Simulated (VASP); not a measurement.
A run of VASP 6.6.1 is set up as follows.

The input INCAR:

```
  PREC = Accurate
  ENCUT = 420
  EDIFF = 1E-6
  ISMEAR = -1
  SIGMA = 0.01
  LREAL = Auto
  LASPH = True
  NELM = 120
  ALGO = Normal
  ISIF = 2
  LWAVE = False
  LCHARG = True
  GGA = PE
  LELF = True
  LVHAR = True
  NBANDS = 86
  NELECT = 128.0
  GGA_COMPAT = False
```

KPOINTS

```
Automatic mesh
0
Gamma
  1 1 1
```

Contents of POSCAR:

```
B16P16H
1.0
   -4.5480984000      4.5480984000     -4.5480984000
    4.5480984000      4.5480984000      4.5480984000
    4.5480984000     -4.5480984000     -4.5480984000
B P H
16 16 1
Direct
    0.0013603488      0.0006343310      0.0004507378
   -0.0015175573      0.2498055011      0.7505833647
   -0.0014783101      0.5003967153      0.5000107298
    0.0013316554      0.7502737848      0.2508055894
    0.2483675375      0.0001214793      0.7498809832
    0.2576961615      0.2510503071      0.5012705970
    0.2483688568      0.4996594841      0.2503293464
    0.3218269200      0.7502808207      0.0004919639
    0.4989651279      0.0008586006      0.5009336429
    0.4989577622      0.2507341310      0.2510632795
    0.5022384740      0.4947387462      0.0004862472
    0.5022477086      0.7502525671      0.7449573870
    0.7577913222      0.0058040741      0.2559902838
    0.7569050177      0.2495030670      0.0004854776
    0.7509584665      0.4998892504      0.7500911810
    0.7568724766      0.7502631210      0.4996653107
   -0.0031273510      0.0009962405      0.7511168844
    0.0058038542      0.2554479692      0.5056629821
   -0.0030953596      0.5009517824      0.2512318115
   -0.0231616581      0.7502471802      0.0004490888
    0.2462056450     -0.0004218246      0.5005419408
    0.2462060847      0.2503301160      0.2498163848
    0.2440104418      0.4907138773      0.0004640401
    0.2440385854      0.7502450914      0.7409490085
    0.5035972836      0.0098067359      0.2600302139
    0.5005918518      0.2450483481      0.0004562346
    0.4954238677      0.5007874280      0.7510305846
    0.5005838264      0.7502614719      0.4952783124
    0.7448968123     -0.0002789078      0.0004668984
    0.7461410685      0.2501760956      0.7497426837
    0.7461498634      0.4995269012      0.5004066095
    0.7448725164      0.7502586136      0.2499348959
    0.4780661738      0.7502412437      0.0004030256
```

Potentials or basis: VASP PAW PBE potentials, release 64 (B, P, H).

Run with:

```sh
$ cat potpaw_PBE.64/B/POTCAR potpaw_PBE.64/P/POTCAR potpaw_PBE.64/H/POTCAR > POTCAR
$ mpirun -np 1 vasp_gam > vasp.out
```

Predict the largest force.

0.026 eV/Å.

Forces in eV/Å, atoms in the order of the input:
```
B    0.003 -0.009  0.001
B   -0.003 -0.001 -0.002
B    0.000 -0.002  0.001
B    0.004 -0.005  0.004
B   -0.002  0.001  0.000
B    0.004 -0.004  0.002
B    0.002 -0.001 -0.003
B    0.011 -0.014  0.011
B    0.001 -0.001 -0.003
B   -0.002  0.001 -0.002
B   -0.002 -0.003 -0.001
B   -0.001  0.002  0.003
B    0.001 -0.002 -0.002
B    0.001 -0.006  0.000
B    0.007 -0.004  0.001
B    0.002 -0.003  0.001
P    0.001 -0.001 -0.005
P    0.005  0.005 -0.003
P    0.000  0.006  0.005
P    0.006 -0.003  0.006
P   -0.005  0.001  0.003
P   -0.007  0.000  0.001
P   -0.001  0.002 -0.001
P    0.000  0.003  0.003
P    0.001  0.003  0.003
P   -0.001 -0.005 -0.006
P    0.005  0.009 -0.004
P   -0.006  0.004  0.003
P   -0.005 -0.004 -0.005
P    0.003  0.007  0.004
P    0.001  0.000 -0.004
P   -0.006  0.008  0.005
H   -0.014  0.015 -0.017
```

Caveat: the k points lie up to 0.98 Å⁻¹ apart; the cell carries a net charge on a neutralising background, which shifts energy and pressure.

Run time: the PBE single point behind this (33 atoms in its input) needed 89 s of wall time on one MPI rank of AMD EPYC 7R13. The host was shared with other jobs.
